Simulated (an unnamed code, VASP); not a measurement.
One calculation of GaAs, two programs

```
Ga As
1.0
     3.99749    0.00000    0.00000
    -1.99874    3.46193    0.00000
     0.00000    0.00000    9.79180
Ga As
3 3
Cartesian
  0.0000 0.0000 -0.0001
  0.0000 2.3080 3.2638
  1.9987 1.1540 6.5278
  0.0000 0.0000 2.4481
  0.0000 2.3080 5.7120
  1.9987 1.1540 8.9759
```

Alike in both runs: functional LDA; k mesh 8 × 8 × 4; no spin polarisation.

The unnamed code relaxed the structure, and its values are those at the end. VASP's run is a single point on that final structure, the one shown.

|  | VASP | unnamed code |
| --- | --- | --- |
| version | VASP 6.6.1 | unnamed code |
| potentials or method | VASP PAW LDA potentials, release 64 (Ga_d, As) | scalar-relativistic, plane waves, PAW |
| plane-wave cutoff (eV) | 520 | 420 |
| occupations | gaussian, width 0.01 eV | fixed |
| valence electrons in the cell | 54 | 84 |

The unnamed code gave:

- pressure (GPa): -1.9

Problem. Which values does VASP return?

Solution. Pressure (GPa): -1.6.

LDA's correlation is that of Perdew and Zunger in VASP and of Perdew and Wang (1992) in the unnamed code. VASP's potentials hold 54 valence electrons a cell and the unnamed code's 84, so a difference there can come from the potentials and not from the codes. The unnamed code's warnings: stress scf threshold loose.

Run times:

|  | unnamed code | VASP |
| --- | --- | --- |
| wall time | 7.5 s | not given |
| run on | 8 threads | 1 core |
| processor | Arm Neoverse N1 | Intel Xeon Platinum 8488C (Sapphire Rapids) |
| launch command | `dft run input.yaml --threads 8 --pin off --max-ram 24576MiB --backend cpu --events-out ev --progress --plain --runs-dir out` | `mpirun -np 1 vasp_std > vasp.out` |

Each time is that of a single run on a shared host, so it is rough. The unnamed code's time covers its whole relaxation, of 2 steps. The unnamed code was a development build. These times show the scale of the cost.
